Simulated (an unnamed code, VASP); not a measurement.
**One calculation of In2GaP3, two programs**

```
Ga P In
1.0
    -2.02876    6.10002    2.88537
     2.02876   -6.10002    2.88537
     2.02876    6.10002   -2.88537
Ga P In
1 3 2
Direct
  0.00151 0.00151 0.00000
  0.77610 0.27610 0.50000
  0.39458 0.23589 0.15869
  0.07720 0.23589 0.84131
  0.66432 0.00030 0.66401
  0.33629 0.00030 0.33599
```

Alike in both runs: task single point; functional r2SCAN; k mesh 8 × 8 × 8; no spin polarisation.

```csv
,VASP,unnamed code
version,VASP 6.6.1,unnamed code
potentials or method,"VASP PAW PBE potentials, release 64 (Ga_d, P, In_d)","plane waves, PAW"
plane-wave cutoff (eV),520,500
occupations,"gaussian, width 0.01 eV",fixed
valence electrons in the cell,54,54
```

VASP gave:

| Item | Value |
| --- | --- |
| gap on the k mesh at the Fermi level (eV) | 1.27 |
| pressure (GPa) | -0.1 |

**Question.** Estimate the unnamed code's values.

**Answer.** gap on the k mesh at the Fermi level (eV): 1.27; pressure (GPa): 0.0.

VASP's potentials were made for PBE, not for r2SCAN.

Cost of the runs:

|  | VASP | unnamed code |
| --- | --- | --- |
| wall time | not given | 25 s |
| run on | 1 core | 4 threads |
| processor | Intel Xeon 8259CL | Arm Neoverse V2 |
| launch command | `mpirun -np 1 vasp_std > vasp.out` | `dft run input.yaml --threads 4 --pin off --max-ram 6451MiB --backend cpu --events-out ev --progress --plain --runs-dir out` |

Each run was timed once on a shared host, so it is rough. A time includes anything else that the run computed. The unnamed code was a development build.
